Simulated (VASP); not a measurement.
Al6N, 7 atoms in the cell. It takes space group P-6m2 (No. 187, hexagonal). The conventional cell has a = 4.948 Å, b = 4.948 Å, c = 5.088 Å, α = 90.00°, β = 90.00°, γ = 120.00°. Al (site symmetry m) has 3 Al at 1.79 to 2.48 Å within 2.5 Å. Within 3.7 Å of N (site symmetry -6m2) lie 12 Al at 2.83 Å. The cell was generated, and may not be a known phase.

- Program: VASP 6.6.1
- Task: relaxation of cell and atoms
- Functional: PBE
- Potentials or basis: VASP PAW PBE potentials, release 64 (Al, N)
- Cutoff: 600 eV
- k mesh: 4 × 4 × 3
- Occupations: gaussian, width 0.2 eV
- Spin: no spin polarisation
- Dipole correction: no
- Further INCAR settings: ALGO = Normal; EDIFF = 1e-07; IBRION = 2; EDIFFG = -0.08; NSW = 36; ISIF = 3

Potentials or basis: VASP PAW PBE potentials, release 64 (Al, N).

The run is started by

```bash
$ cat potpaw_PBE.64/Al/POTCAR potpaw_PBE.64/N/POTCAR > POTCAR
$ mpirun -np 1 vasp_std > vasp.out
```

Hardware: 1 thread of Intel(R) Xeon(R) Processor (Emerald Rapids) (shared host).

Question: Estimate the wall time of this run.

Answer: Wall time 3.9 min on 1 thread of Intel(R) Xeon(R) Processor (Emerald Rapids) (shared host), peak memory 0.25 GiB. Counts: scf iterations 161, k points 8, ion steps 11.
